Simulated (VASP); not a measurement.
# Y (P4/mmm) in VASP: further runs, part 2 of 2

VASP 6.6.1.

**3. Relaxation of cell and atoms, PBE**

The input, INCAR:

```
  ALGO = Normal
  EDIFF = 1E-7
  EDIFFG = -0.04
  ENCUT = 500
  GGA = PE
  GGA_COMPAT = False
  IBRION = 2
  ISIF = 3
  ISMEAR = 0
  LASPH = True
  LCHARG = False
  LREAL = False
  LWAVE = False
  NELM = 120
  NELMIN = 4
  NSW = 90
  PREC = Accurate
  SIGMA = 0.1
```

The input, KPOINTS:

```
k-points
0
Gamma
  6 6 4
```

The input, POSCAR:

```
Y
1.0
    3.0392424100      0.0000000000      0.0000000000
    0.0000000000      3.0392424100      0.0000000000
    0.0000000000      0.0000000000      3.8390958900
Y
1
Direct
    0.5000000000      0.5000000000      0.5000000000
```

Potentials or basis: VASP PAW PBE potentials, release 64 (Y_sv).

The run is started by

```console
> cat potpaw_PBE.64/Y_sv/POTCAR > POTCAR
> mpirun -np 1 vasp_std > vasp.out
```

OUTCAR:

```text
EDIFF = 1E-7
   EDIFFG = -0.04
   ENCUT = 500
   GGA = PE
   IBRION = 2
   ISIF = 3
   ISMEAR = 0
   LASPH = True
   LREAL = False
   NELM = 120
   NELMIN = 4
   NSW = 90
   PREC = Accurate

 ion  position               nearest neighbor table
   1  0.500  0.500  0.500-

  LATTYP: Found a simple tetragonal cell.
 ALAT       =     3.0392424100
 C/A-ratio  =     1.2631752826

  Lattice vectors:

 A1 = (   3.0392424100,   0.0000000000,   0.0000000000)
 A2 = (   0.0000000000,   3.0392424100,   0.0000000000)
 A3 = (   0.0000000000,   0.0000000000,   3.8390958900)

Analysis of symmetry for initial positions (statically):
=====================================================================
 Subroutine PRICEL returns:
 Original cell was already a primitive cell.

 Routine SETGRP: Setting up the symmetry group for a
 simple tetragonal supercell.

 Subroutine GETGRP returns: Found 16 space group operations
 (whereof 16 operations were pure point group operations)
 out of a pool of 16 trial point group operations.

The static configuration has the point symmetry D_4h.

Analysis of symmetry for dynamics (positions and initial velocities):
=====================================================================
 Subroutine PRICEL returns:
 Original cell was already a primitive cell.

 Routine SETGRP: Setting up the symmetry group for a
 simple tetragonal supercell.

 Subroutine GETGRP returns: Found 16 space group operations
 (whereof 16 operations were pure point group operations)
 out of a pool of 16 trial point group operations.

The dynamic configuration has the point symmetry D_4h.

 Subroutine INISYM returns: Found 16 space group operations
 (whereof 16 operations are pure point group operations),
 and found     1 'primitive' translations

----------------------------------------------------------------------------------------

                                     Primitive cell

  volume of cell :      35.4617

  direct lattice vectors                    reciprocal lattice vectors
     3.039242410  0.000000000  0.000000000     0.329029365  0.000000000  0.000000000
     0.000000000  3.039242410  0.000000000     0.000000000  0.329029365  0.000000000
     0.000000000  0.000000000  3.839095890     0.000000000  0.000000000  0.260477995

  length of vectors
     3.039242410  3.039242410  3.839095890     0.329029365  0.329029365  0.260477995

  position of ions in fractional coordinates (direct lattice)
     0.500000000  0.500000000  0.500000000

  ion indices of the primitive-cell ions
   primitive index   ion index
                 1           1

----------------------------------------------------------------------------------------

 KPOINTS: k-points

Automatic generation of k-mesh.
 Grid dimensions read from file:
 generate k-points for:    6    6    4

 Generating k-lattice:

  Cartesian coordinates                     Fractional coordinates (reciprocal lattice)
     0.054838227  0.000000000  0.000000000     0.166666667  0.000000000  0.000000000
     0.000000000  0.054838227  0.000000000     0.000000000  0.166666667  0.000000000
     0.000000000  0.000000000  0.065119499     0.000000000  0.000000000  0.250000000

  Length of vectors
     0.054838227  0.054838227  0.065119499

  Shift w.r.t. Gamma in fractional coordinates (k-lattice)
     0.000000000  0.000000000  0.000000000
[... 56 lines left out ...]
   NFREE  =      1    steps in history (QN), initial steepest desc. (CG)
   ISIF   =      3    stress and relaxation
   ISYM   =      2    0-nonsym 1-usesym 2-fastsym
   POTIM  = 0.5000    time-step for ionic-motion
   TEBEG  =    0.0;   TEEND  =   0.0 temperature during run
   PSTRESS=    0.0 pullay stress
   NELECT =      11.0000    total number of electrons
   NUPDOWN=      -1.0000    fix difference up-down
   EMIN   =  10.00;   EMAX   =-10.00  energy-range for DOS
   EFERMI =   0.00;   METHOD = LEGACY
   ISMEAR =     0;   SIGMA  =   0.10  broadening in eV -4-tet -1-fermi 0-gaus
   EFERMI_NEDOS =   21; number of points for ismear=-14 and -15
   IALGO  =     38    algorithm
   IMIX   =      4    mixing-type and parameters
     AMIX     =   0.40;   BMIX     =  1.00
     AMIX_MAG =   1.60;   BMIX_MAG =  1.00
  volume/ion in A,a.u.               =      35.46       239.31
  Fermi-wavevector in a.u.,A,eV,Ry     =   1.108203  2.094199 16.709493  1.228113
  Thomas-Fermi vector in A             =   2.244727
   LORBIT       =      0    0 simple, 1 ext, 2 COOP (PROOUT), +10 PAW based schemes
   GGA     = PE    functional components
   LHFCALC =     F    Hartree Fock is set to
   AEXX    =    0.0000 exact exchange contribution
   IVDW    =     0    specifies the selected vdW correction
   LEPSILON=     F    determine dielectric tensor
   LRPA    =     F    only Hartree local field effects (RPA)
 conjugate gradient relaxation of ions
 non-spin polarized calculation
 Gauss-broadening in eV      SIGMA  =   0.10
  energy-cutoff  :      500.00
  volume of cell :       35.46
 maximum number of plane-waves:       926
 NGX is ok and might be reduce to    24

--------------------------------------- Ionic step        1  -------------------------------------------

 number of electron      11.0000001 magnetization

 Free energy of the ion-electron system (eV)
  ---------------------------------------------------
  ext. energy  EPLUGINS =         0.00000000
  ---------------------------------------------------
  free energy    TOTEN  =        -5.48746441 eV

  energy without entropy =       -5.47556503  energy(sigma->0) =       -5.48151472

------------------------ aborting loop because EDIFF is reached ----------------------------------------

  FORCE on cell =-STRESS in cart. coord.  units (eV):
  Direction    XX          YY          ZZ          XY          YZ          ZX
  --------------------------------------------------------------------------------------
  -------------------------------------------------------------------------------------
  Total        1.3562038      1.3562038     -1.6775432      0.0000000     -0.0000000      0.0000000
  in kB       61.2739512     61.2739512    -75.7922230      0.0000000     -0.0000000      0.0000000
  external PRESSURE =      15.5852265 kB  Pullay stress =       0.0000000 kB
[... 86 lines left out ...]
  FREE ENERGIE OF THE ION-ELECTRON SYSTEM (eV)
  ---------------------------------------------------
  free  energy   TOTEN  =        -5.6455438807 eV

  energy  without entropy=       -5.6310531865  energy(sigma->0) =       -5.63829853

[... ionic steps 4 to 10 ...]

--------------------------------------- Ionic step       11  -------------------------------------------

 number of electron      11.0000001 magnetization

------------------------ aborting loop because EDIFF is reached ----------------------------------------
[... 65 lines left out ...]
--------------------------------------- Ionic step       13  -------------------------------------------

 number of electron      11.0000001 magnetization

 Free energy of the ion-electron system (eV)
  ---------------------------------------------------
  ext. energy  EPLUGINS =         0.00000000
  ---------------------------------------------------
  free energy    TOTEN  =        -5.68321773 eV

  energy without entropy =       -5.66998777  energy(sigma->0) =       -5.67660275

 E-fermi :   2.6964     XC(G=0):  -9.1887

 val. band max:        2.6859146037   @ k =   0.3333   0.0000   0.2500
 cond. band min:       2.7211820097   @ k =   0.3333   0.0000   0.5000
 fundamental gap:      0.0352674060
 Fermi energy:         2.6963555183

 k-point     1 :       0.0000    0.0000    0.0000
  band No.  band energies     occupation
      1     -40.2285      2.00000
      2     -19.9503      2.00000
      3     -19.9503      2.00000
      4     -19.6554      2.00000
      5      -1.7081      2.00000
      6       2.1307      2.00000
      7       2.1379      2.00000
      8       7.6583      0.00000
      9       8.2262      0.00000
[... 265 lines left out ...]
 k-point    24 :       0.5000    0.0000    0.5000
  band No.  band energies     occupation
      1     -40.0651      2.00000
      2     -20.5866      2.00000
      3     -20.4093      2.00000
      4     -19.7997      2.00000
      5       0.8914      2.00000
      6       3.0931      0.00000
      7       5.5991      0.00000
      8       6.0645      0.00000
      9       6.6004      0.00000

 [... further k-points ...]

------------------------ aborting loop because EDIFF is reached ----------------------------------------

  FORCE on cell =-STRESS in cart. coord.  units (eV):
  Direction    XX          YY          ZZ          XY          YZ          ZX
  --------------------------------------------------------------------------------------
  -------------------------------------------------------------------------------------
  Total       -0.0216460     -0.0216460     -0.0102882      0.0000000     -0.0000000      0.0000000
  in kB       -1.0075525     -1.0075525     -0.4788828      0.0000000     -0.0000000      0.0000000
  external PRESSURE =      -0.8313293 kB  Pullay stress =       0.0000000 kB
[... 16 lines left out ...]
  FREE ENERGIE OF THE ION-ELECTRON SYSTEM (eV)
  ---------------------------------------------------
  free  energy   TOTEN  =        -5.6832177304 eV

  energy  without entropy=       -5.6699877687  energy(sigma->0) =       -5.67660275

 reached required accuracy - stopping structural energy minimisation
```

CONTCAR:

```text
Y
   1.00000000000000
     3.3241380052576641    0.0000000000000000    0.0000000000000000
     0.0000000000000000    3.3241380052576641    0.0000000000000000
     0.0000000000000000   -0.0000000000000000    3.1150271403199090
  Y
     1
Direct
     0.5000000000000000    0.5000000000000000    0.5000000000000000

  0.00000000E+00  0.00000000E+00  0.00000000E+00
```

It took 3 min on 1 thread of Intel Xeon 8481C, shared host; peak memory 0.16 GiB.

Results:

```
Free energy                           : -5.6832 eV
Relaxed volume                        : 34.42 Å³/atom
Relaxed cell                          : a = 3.324 Å, b = 3.324 Å, c = 3.115 Å, α = 90.00°, β = 90.00°, γ = 90.00°
Space group after relaxing (to 0.1 Å) : P4/mmm (No. 123)
Energy gained by relaxing             : 195.8 meV/atom
Ionic steps                           : 13
Pressure after relaxing               : -0.1 GPa
Band gap on the k mesh                : zero (an odd number of electrons rules out a gap without spin polarisation)
```

Step by step:
```
step  energy change (eV)  largest force (eV/Å)  pressure (GPa)  volume (Å³)
   1              0.0000                0.0000            1.56        35.46
   2             -0.1537                0.0000           -1.70        37.00
   3             -0.1581                0.0000           -1.69        37.17
   4             -0.1671                0.0000           -1.66        37.48
   5             -0.1725                0.0000           -1.96        37.98
   6             -0.1705                0.0000           -1.67        37.65
   7             -0.1741                0.0000           -1.82        37.84
   8             -0.1935                0.0000           -0.64        35.39
   9             -0.1937                0.0000            0.45        33.71
  10             -0.1955                0.0000           -0.21        34.61
  11             -0.1955                0.0000           -0.11        34.45
  12             -0.1955                0.0000           -0.15        34.51
  13             -0.1958                0.0000           -0.08        34.42
```

Final structure:
```yaml
crystal:
  lattice:
    - [3.32414, 0.00000, 0.00000]
    - [0.00000, 3.32414, 0.00000]
    - [0.00000, 0.00000, 3.11503]
  atoms:
    - { symbol: Y, position: [0.50000, 0.50000, 0.50000] }
```

Caveat: the k points lie up to 0.50 Å⁻¹ apart in the final cell, too coarse for converged energies and pressures of a metal; a cell axis changed by over 15 % at a fixed basis, so the end point is rough.

The gap in the log of VASP goes by the Fermi energy; the results here count the filled bands.